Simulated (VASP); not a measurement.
# BaB6 (Pm-3m) in VASP: single point with LDA

Aim: the single point of BaB6 with LDA.

All numbers are computed with VASP 6.6.1; they aren't measurements. Logs are shortened: lines on timing, memory, paths and dates and some standing lists are left out, and cuts for length are marked.

**1. The cell of the first run**

Symmetry: Pm-3m, No. 221, cubic system. The conventional cell has a = 4.268 Å, b = 4.268 Å, c = 4.268 Å, α = 90.00°, β = 90.00°, γ = 90.00°. Within 4.1 Å of Ba (site symmetry m-3m) lie 24 B at 3.14 Å. B (site symmetry 4mm) has 5 B at 1.77 Å within 2.3 Å.

**2. Single point, LDA**

Contents of INCAR:

```
SYSTEM = BaB6
PREC = Accurate
ENCUT = 500
EDIFF = 1E-6
ISMEAR = 0
SIGMA = 0.15
LREAL = .False.
LASPH = .True.
NELM = 120
ALGO = Normal
ISIF = 2
LWAVE = .False.
LCHARG = .False.
GGA = CA
NBANDS = 23
GGA_COMPAT = .False.
```

Contents of KPOINTS:

```
Automatic mesh
0
Gamma
  6 6 6
  0 0 0
```

Contents of POSCAR:

```
BaB6
1.0
    4.2680000000      0.0000000000      0.0000000000
    0.0000000000      4.2680000000      0.0000000000
    0.0000000000      0.0000000000      4.2680000000
Ba B
1 6
Direct
    0.0000000000      0.0000000000      0.0000000000
    0.2070000000      0.5000000000      0.5000000000
    0.5000000000      0.2070000000      0.5000000000
    0.7930000000      0.5000000000      0.5000000000
    0.5000000000      0.7930000000      0.5000000000
    0.5000000000      0.5000000000      0.2070000000
    0.5000000000      0.5000000000      0.7930000000
```

Potentials or basis: VASP PAW LDA potentials, release 64 (Ba_sv, B).

Launch:

```console
cat potpaw_LDA.64/Ba_sv/POTCAR potpaw_LDA.64/B/POTCAR > POTCAR
mpirun -np 1 vasp_std > vasp.out
```

OUTCAR:

```text
SYSTEM = BaB6
   PREC = Accurate
   ENCUT = 500
   EDIFF = 1E-6
   ISMEAR = 0
   LREAL = .False.
   LASPH = .True.
   NELM = 120
   ISIF = 2
   GGA = CA

 ion  position               nearest neighbor table
   1  0.000  0.000  0.000-   2 3.14   3 3.14   4 3.14   5 3.14   6 3.14   7 3.14   2 3.14   3 3.14
                             4 3.14   5 3.14   2 3.14   4 3.14   6 3.14   7 3.14   2 3.14   4 3.14
   2  0.207  0.500  0.500-   4 1.77   3 1.77   5 1.77   6 1.77   7 1.77   1 3.14   1 3.14   1 3.14
                             1 3.14
   3  0.500  0.207  0.500-   5 1.77   4 1.77   2 1.77   6 1.77   7 1.77   1 3.14   1 3.14   1 3.14
                             1 3.14
   4  0.793  0.500  0.500-   2 1.77   3 1.77   5 1.77   6 1.77   7 1.77   1 3.14   1 3.14   1 3.14
                             1 3.14
   5  0.500  0.793  0.500-   3 1.77   2 1.77   4 1.77   6 1.77   7 1.77   1 3.14   1 3.14   1 3.14
                             1 3.14
   6  0.500  0.500  0.207-   7 1.77   3 1.77   4 1.77   5 1.77   2 1.77   1 3.14   1 3.14   1 3.14
                             1 3.14
   7  0.500  0.500  0.793-   6 1.77   3 1.77   4 1.77   5 1.77   2 1.77   1 3.14   1 3.14   1 3.14
                             1 3.14

  LATTYP: Found a simple cubic cell.
 ALAT       =     4.2680000000

  Lattice vectors:

 A1 = (   4.2680000000,   0.0000000000,   0.0000000000)
 A2 = (   0.0000000000,   4.2680000000,   0.0000000000)
 A3 = (   0.0000000000,   0.0000000000,   4.2680000000)

Analysis of symmetry for initial positions (statically):
=====================================================================
 Subroutine PRICEL returns:
 Original cell was already a primitive cell.

 Routine SETGRP: Setting up the symmetry group for a
 simple cubic supercell.

 Subroutine GETGRP returns: Found 48 space group operations
 (whereof 48 operations were pure point group operations)
 out of a pool of 48 trial point group operations.

The static configuration has the point symmetry O_h .

Analysis of symmetry for dynamics (positions and initial velocities):
=====================================================================
 Subroutine PRICEL returns:
 Original cell was already a primitive cell.

 Routine SETGRP: Setting up the symmetry group for a
 simple cubic supercell.

 Subroutine GETGRP returns: Found 48 space group operations
 (whereof 48 operations were pure point group operations)
 out of a pool of 48 trial point group operations.

The dynamic configuration has the point symmetry O_h .

 Subroutine INISYM returns: Found 48 space group operations
 (whereof 48 operations are pure point group operations),
 and found     1 'primitive' translations
[... 106 lines left out ...]
   ISIF   =      2    stress and relaxation
   ISYM   =      2    0-nonsym 1-usesym 2-fastsym
   POTIM  = 0.5000    time-step for ionic-motion
   TEBEG  =    0.0;   TEEND  =   0.0 temperature during run
   PSTRESS=    0.0 pullay stress
   NELECT =      28.0000    total number of electrons
   NUPDOWN=      -1.0000    fix difference up-down
   EMIN   =  10.00;   EMAX   =-10.00  energy-range for DOS
   EFERMI =   0.00;   METHOD = LEGACY
   ISMEAR =     0;   SIGMA  =   0.15  broadening in eV -4-tet -1-fermi 0-gaus
   EFERMI_NEDOS =   21; number of points for ismear=-14 and -15
   IALGO  =     38    algorithm
   IMIX   =      4    mixing-type and parameters
     AMIX     =   0.40;   BMIX     =  1.00
     AMIX_MAG =   1.60;   BMIX_MAG =  1.00
  volume/ion in A,a.u.               =      11.11        74.95
  Fermi-wavevector in a.u.,A,eV,Ry     =   1.164760  2.201077 18.458558  1.356666
  Thomas-Fermi vector in A             =   2.301294
   LORBIT       =      0    0 simple, 1 ext, 2 COOP (PROOUT), +10 PAW based schemes
   GGA     = CA    functional components
   LHFCALC =     F    Hartree Fock is set to
   AEXX    =    0.0000 exact exchange contribution
   IVDW    =     0    specifies the selected vdW correction
   LEPSILON=     F    determine dielectric tensor
   LRPA    =     F    only Hartree local field effects (RPA)
 non-spin polarized calculation
 Gauss-broadening in eV      SIGMA  =   0.15
  energy-cutoff  :      500.00
  volume of cell :       77.75
 maximum number of plane-waves:      2008
 NGX is ok and might be reduce to    32

 number of electron      27.9999999 magnetization

 Free energy of the ion-electron system (eV)
  ---------------------------------------------------
  ext. energy  EPLUGINS =         0.00000000
  ---------------------------------------------------
  free energy    TOTEN  =       -49.98471596 eV

  energy without entropy =      -49.98141855  energy(sigma->0) =      -49.98306725

 E-fermi :   4.0820     XC(G=0): -10.9371

 val. band max:        3.9900466096   @ k =   0.3333   0.0000   0.0000
 cond. band min:       4.0913121775   @ k =   0.5000   0.0000   0.0000
 fundamental gap:      0.1012655678
 Fermi energy:         4.0819540668

 k-point     1 :       0.0000    0.0000    0.0000
  band No.  band energies     occupation
      1     -22.3593      2.00000
      2      -9.5000      2.00000
      3      -7.7330      2.00000
      4      -7.7330      2.00000
      5      -7.7330      2.00000
      6      -1.8249      2.00000
[... 509 lines left out ...]
     22      11.9412      0.00000
     23      11.9412      0.00000

------------------------ aborting loop because EDIFF is reached ----------------------------------------

  FORCE on cell =-STRESS in cart. coord.  units (eV):
  Direction    XX          YY          ZZ          XY          YZ          ZX
  --------------------------------------------------------------------------------------
  -------------------------------------------------------------------------------------
  Total       -2.3300334     -2.3300334     -2.3300334      0.0000000      0.0000000      0.0000000
  in kB      -48.0174956    -48.0174956    -48.0174956      0.0000000      0.0000000      0.0000000
  external PRESSURE =     -48.0174956 kB  Pullay stress =       0.0000000 kB

 VOLUME and BASIS-vectors are now :
 -----------------------------------------------------------------------------
  energy-cutoff  :      500.00
  volume of cell :       77.75
      direct lattice vectors                 reciprocal lattice vectors
     4.268000000  0.000000000  0.000000000     0.234301781  0.000000000  0.000000000
     0.000000000  4.268000000  0.000000000     0.000000000  0.234301781  0.000000000
     0.000000000  0.000000000  4.268000000     0.000000000  0.000000000  0.234301781

 POSITION                                       TOTAL-FORCE (eV/Angst)
 -----------------------------------------------------------------------------------
      0.00000      0.00000      0.00000         0.000000      0.000000      0.000000
      0.88348      2.13400      2.13400        -0.226036     -0.000000      0.000000
      2.13400      0.88348      2.13400         0.000000     -0.226036      0.000000
      3.38452      2.13400      2.13400         0.226036      0.000000     -0.000000
      2.13400      3.38452      2.13400         0.000000      0.226036     -0.000000
      2.13400      2.13400      0.88348         0.000000     -0.000000     -0.226036
      2.13400      2.13400      3.38452         0.000000      0.000000      0.226036
 -----------------------------------------------------------------------------------
    total drift:                               -0.000000     -0.000000     -0.000000

  FREE ENERGIE OF THE ION-ELECTRON SYSTEM (eV)
  ---------------------------------------------------
  free  energy   TOTEN  =       -49.9847159558 eV

  energy  without entropy=      -49.9814185493  energy(sigma->0) =      -49.98306725
```

stdout:

```text
POSCAR found type information on POSCAR BaB
 POSCAR found :  2 types and       7 ions
 scaLAPACK will be used
 LDA part: xc-table for (Slater(with rela. corr.)+CA(PZ))
 , standard interpolation
 POSCAR, INCAR and KPOINTS ok, starting setup
 FFT: planning ... GRIDC
 FFT: planning ... GRID_SOFT
 FFT: planning ... GRID
 WAVECAR not read
 entering main loop
```

It took 17 s on 1 thread of Intel Xeon (Emerald Rapids), shared host; peak memory 0.17 GiB.

What came out:

```
Free energy            : -49.9847 eV
Pressure               : -4.8 GPa
Largest force          : 0.226 eV/Å
Band gap on the k mesh : 0.10 eV (least direct gap 0.17 eV)
```

Forces on the atoms (eV/Å):
```
Ba   0.000  0.000  0.000
B   -0.226  0.000  0.000
B    0.000 -0.226  0.000
B    0.226  0.000  0.000
B    0.000  0.226  0.000
B    0.000  0.000 -0.226
B    0.000  0.000  0.226
```

Levels at points of the mesh, in eV from the valence-band top:
```csv
k point,band 12,band 13,band 14,band 15,band 16,band 17
"(0.00, 0.00, 0.00)",-0.26,-0.26,-0.26,2.99,2.99,2.99
"(0.50, 0.00, 0.00)",-1.50,-1.30,-0.06,0.10,3.64,3.64
"(0.50, 0.50, 0.00)",-2.45,-1.02,-1.02,4.00,4.00,5.27
"(0.50, 0.50, 0.50)",-0.71,-0.71,-0.71,4.99,7.18,7.18
```

Caveat: the cell stands under tension; spin-orbit coupling is left out, which moves the levels of the heavy elements.
